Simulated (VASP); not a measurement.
# ThTe (P6_3mc) in VASP: relaxation of shape and atoms at fixed volume with LDA

Aim: the relaxation of shape and atoms at fixed volume of ThTe with LDA.

Everything below comes from runs of VASP 6.6.1. Logs are shortened: lines on timing, memory, paths and dates and some standing lists are left out, and cuts for length are marked.

## Step 1: The cell of the first run

Symmetry: P6_3mc, No. 186, hexagonal system. The conventional cell has a = 3.776 Å, b = 3.776 Å, c = 10.371 Å, α = 90.00°, β = 90.00°, γ = 120.00°. Within 4.0 Å of Th (site symmetry 3m) lie 4 Te at 3.02 to 3.07 Å and 6 Th at 3.78 Å. Te (site symmetry 3m) has 4 Th at 3.02 to 3.07 Å and 6 Te at 3.78 Å within 4.0 Å.

## Step 2: Relaxation of shape and atoms at fixed volume, LDA (32.01 Å³/atom)

Contents of INCAR:

```
SYSTEM = ThTe
ALGO = Normal
EDIFF = 1E-6
EDIFFG = -0.01
ENCUT = 600
IBRION = 2
ISIF = 4
ISMEAR = 0
LASPH = .TRUE.
LCHARG = .FALSE.
LREAL = .FALSE.
LWAVE = .FALSE.
NELM = 100
NSW = 60
PREC = Accurate
SIGMA = 0.05
```

Contents of KPOINTS:

```
k-points
0
G
  10 10 4
  0 0 0
```

Contents of POSCAR:

```
ThTe
1.0
    3.7759647745      0.0000000000      0.0000000000
   -1.8879823873      3.2700814185      0.0000000000
    0.0000000000      0.0000000000     10.3708532697
Th Te
2 2
Direct
    0.6666666667      0.3333333333     -0.0418897456
    0.3333333333      0.6666666667      0.4581102544
    0.6666666667      0.3333333333      0.6670897456
    0.3333333333      0.6666666667      0.1670897456
```

Potentials or basis: VASP PAW LDA potentials, release 64 (Th, Te).

Command:

```
> cat potpaw_LDA.64/Th/POTCAR potpaw_LDA.64/Te/POTCAR > POTCAR
> mpirun -np 1 vasp_std > vasp.out
```

OUTCAR:

```text
SYSTEM = ThTe
   EDIFF = 1E-6
   EDIFFG = -0.01
   ENCUT = 600
   IBRION = 2
   ISIF = 4
   ISMEAR = 0
   LASPH = .TRUE.
   LREAL = .FALSE.
   NELM = 100
   NSW = 60
   PREC = Accurate

 ion  position               nearest neighbor table
   1  0.667  0.333  0.958-   3 3.02   4 3.07   4 3.07   4 3.07
   2  0.333  0.667  0.458-   4 3.02   3 3.07   3 3.07   3 3.07
   3  0.667  0.333  0.667-   1 3.02   2 3.07   2 3.07   2 3.07
   4  0.333  0.667  0.167-   2 3.02   1 3.07   1 3.07   1 3.07

  LATTYP: Found a hexagonal cell.
 ALAT       =     3.7759647745
 C/A-ratio  =     2.7465439667

  Lattice vectors:

 A1 = (   3.7759647745,   0.0000000000,   0.0000000000)
 A2 = (  -1.8879823873,   3.2700814185,   0.0000000000)
 A3 = (   0.0000000000,   0.0000000000,  10.3708532697)

Analysis of symmetry for initial positions (statically):
=====================================================================
 Subroutine PRICEL returns:
 Original cell was already a primitive cell.

 Routine SETGRP: Setting up the symmetry group for a
 hexagonal supercell.

 Subroutine GETGRP returns: Found 12 space group operations
 (whereof  6 operations were pure point group operations)
 out of a pool of 24 trial point group operations.

The static configuration has the point symmetry C_3v.
 The point group associated with its full space group is C_6v.

Analysis of symmetry for dynamics (positions and initial velocities):
=====================================================================
 Subroutine PRICEL returns:
 Original cell was already a primitive cell.

 Routine SETGRP: Setting up the symmetry group for a
 hexagonal supercell.

 Subroutine GETGRP returns: Found 12 space group operations
 (whereof  6 operations were pure point group operations)
 out of a pool of 24 trial point group operations.

The dynamic configuration has the point symmetry C_3v.
 The point group associated with its full space group is C_6v.

 Subroutine INISYM returns: Found 12 space group operations
 (whereof  6 operations are pure point group operations),
 and found     1 'primitive' translations

----------------------------------------------------------------------------------------

                                     Primitive cell

  volume of cell :     128.0563

[... 97 lines left out ...]
   NFREE  =      1    steps in history (QN), initial steepest desc. (CG)
   ISIF   =      4    stress and relaxation
   ISYM   =      2    0-nonsym 1-usesym 2-fastsym
   POTIM  = 0.5000    time-step for ionic-motion
   TEBEG  =    0.0;   TEEND  =   0.0 temperature during run
   PSTRESS=    0.0 pullay stress
   NELECT =      36.0000    total number of electrons
   NUPDOWN=      -1.0000    fix difference up-down
   EMIN   =  10.00;   EMAX   =-10.00  energy-range for DOS
   EFERMI =   0.00;   METHOD = LEGACY
   ISMEAR =     0;   SIGMA  =   0.05  broadening in eV -4-tet -1-fermi 0-gaus
   EFERMI_NEDOS =   21; number of points for ismear=-14 and -15
   IALGO  =     38    algorithm
   IMIX   =      4    mixing-type and parameters
     AMIX     =   0.40;   BMIX     =  1.00
     AMIX_MAG =   1.60;   BMIX_MAG =  1.00
  volume/ion in A,a.u.               =      32.01       216.04
  Fermi-wavevector in a.u.,A,eV,Ry     =   1.072446  2.026629 15.648603  1.150140
  Thomas-Fermi vector in A             =   2.208216
   LORBIT       =      0    0 simple, 1 ext, 2 COOP (PROOUT), +10 PAW based schemes
   GGA     = CA    functional components
   LHFCALC =     F    Hartree Fock is set to
   AEXX    =    0.0000 exact exchange contribution
   IVDW    =     0    specifies the selected vdW correction
   LEPSILON=     F    determine dielectric tensor
   LRPA    =     F    only Hartree local field effects (RPA)
 conjugate gradient relaxation of ions
 non-spin polarized calculation
 Gauss-broadening in eV      SIGMA  =   0.05
  energy-cutoff  :      600.00
  volume of cell :      128.06
 maximum number of plane-waves:      4308
   NGX = 15   NGY = 15   NGZ = 41

--------------------------------------- Ionic step        1  -------------------------------------------

 number of electron      35.9999998 magnetization

 Free energy of the ion-electron system (eV)
  ---------------------------------------------------
  ext. energy  EPLUGINS =         0.00000000
  ---------------------------------------------------
  free energy    TOTEN  =       -26.20749792 eV

  energy without entropy =      -26.20441956  energy(sigma->0) =      -26.20595874

------------------------ aborting loop because EDIFF is reached ----------------------------------------

  FORCE on cell =-STRESS in cart. coord.  units (eV):
  Direction    XX          YY          ZZ          XY          YZ          ZX
  --------------------------------------------------------------------------------------
  -------------------------------------------------------------------------------------
  Total        1.8590694      1.8590694      2.9410406     -0.0000000      0.0000000      0.0000000
  in kB       23.2597579     23.2597579     36.7968474     -0.0000000      0.0000000      0.0000000
  external PRESSURE =      27.7721211 kB  Pullay stress =       0.0000000 kB
[... 139 lines left out ...]
--------------------------------------- Ionic step        5  -------------------------------------------

 number of electron      35.9999996 magnetization

 Free energy of the ion-electron system (eV)
  ---------------------------------------------------
  ext. energy  EPLUGINS =         0.00000000
  ---------------------------------------------------
  free energy    TOTEN  =       -26.21178860 eV

  energy without entropy =      -26.20868633  energy(sigma->0) =      -26.21023746

 E-fermi :   7.1429     XC(G=0): -10.2728

 val. band max:        7.0971055862   @ k =   0.2000  -0.0000   0.2500
 cond. band min:       7.1737532947   @ k =   0.2000   0.2000   0.5000
 fundamental gap:      0.0766477086
 Fermi energy:         7.1429050144

 k-point     1 :       0.0000    0.0000    0.0000
  band No.  band energies     occupation
      1     -32.6119      2.00000
      2     -32.6112      2.00000
      3     -11.1769      2.00000
      4     -10.9375      2.00000
      5      -9.9906      2.00000
      6      -9.9906      2.00000
[... 589 lines left out ...]
     21       8.4730      0.00000
     22       8.4880      0.00000

 [... further k-points ...]

------------------------ aborting loop because EDIFF is reached ----------------------------------------

  FORCE on cell =-STRESS in cart. coord.  units (eV):
  Direction    XX          YY          ZZ          XY          YZ          ZX
  --------------------------------------------------------------------------------------
  -------------------------------------------------------------------------------------
  Total        1.8493695      1.8493695      1.8717640     -0.0000000      0.0000000      0.0000000
  in kB       23.1383977     23.1383977     23.4185862     -0.0000000      0.0000000      0.0000000
  external PRESSURE =      23.2317939 kB  Pullay stress =       0.0000000 kB
[... 19 lines left out ...]
  FREE ENERGIE OF THE ION-ELECTRON SYSTEM (eV)
  ---------------------------------------------------
  free  energy   TOTEN  =       -26.2117885999 eV

  energy  without entropy=      -26.2086863289  energy(sigma->0) =      -26.21023746

 reached required accuracy - stopping structural energy minimisation
```

CONTCAR:

```text
ThTe
   1.00000000000000
     3.7637297850421176   -0.0000000000022860   -0.0000000000000000
    -1.8818648925728765    3.2594856068146574    0.0000000000000000
    -0.0000000000000000    0.0000000000000000   10.4383892129574196
  Th              Te
     2     2
Direct
     0.6666666667000030    0.3333333332999970    0.9577129651422132
     0.3333333332999970    0.6666666667000030    0.4577129651422132
     0.6666666667000030    0.3333333332999970    0.6674870348577864
     0.3333333332999970    0.6666666667000030    0.1674870348577864

  0.00000000E+00  0.00000000E+00  0.00000000E+00
  0.00000000E+00  0.00000000E+00  0.00000000E+00
  0.00000000E+00  0.00000000E+00  0.00000000E+00
  0.00000000E+00  0.00000000E+00  0.00000000E+00
```

It took 3.7 min on 1 thread of AMD EPYC 9R45 (Zen 5), shared host; peak memory 0.31 GiB.

Results:

```
Free energy               : -26.2118 eV
Energy gained by relaxing : 1.1 meV/atom
Ionic steps               : 5
Pressure after relaxing   : 2.3 GPa
Band gap on the k mesh    : zero (bands 18 and 19 overlap by 0.39 eV)
```

Step by step:
| step | energy change (eV) | largest force (eV/Å) | pressure (GPa) | volume (Å³) |
| --- | --- | --- | --- | --- |
| 1 | 0.0000 | 0.0810 | 2.78 | 128.06 |
| 2 | -0.0039 | 0.0064 | 2.21 | 128.06 |
| 3 | -0.0042 | 0.0223 | 2.33 | 128.06 |
| 4 | -0.0042 | 0.0239 | 2.34 | 128.06 |
| 5 | -0.0043 | 0.0006 | 2.32 | 128.06 |

Final structure:
```xyz
4
Lattice="3.7637 0.0000 0.0000 -1.8819 3.2595 0.0000 0.0000 0.0000 10.4384" Properties=species:S:1:pos:R:3 pbc="T T T"
Th    1.8819    1.0865    9.9970
Th    0.0000    2.1730    4.7778
Te    1.8819    1.0865    6.9675
Te    0.0000    2.1730    1.7483
```

Levels at points of the mesh, in eV from the Fermi level:
| k point | band 15 | band 16 | band 17 | band 18 | band 19 | band 20 | band 21 | band 22 |
| --- | --- | --- | --- | --- | --- | --- | --- | --- |
| (0.00, 0.00, 0.00) | -0.88 | -0.88 | -0.66 | -0.66 | 0.68 | 0.87 | 1.19 | 1.44 |
| (0.50, 0.00, 0.00) | -1.79 | -1.58 | -1.21 | -0.79 | 0.27 | 1.00 | 1.21 | 1.32 |
| (0.00, 0.00, 0.50) | -0.77 | -0.77 | -0.77 | -0.77 | 0.76 | 0.76 | 1.18 | 1.18 |
| (0.50, 0.00, 0.50) | -1.53 | -1.53 | -1.29 | -1.29 | 0.79 | 0.79 | 1.43 | 1.43 |

Caveat: spin-orbit coupling is left out, which moves the levels of the heavy elements.

The gap in the log of VASP goes by the Fermi energy; the results here count the filled bands.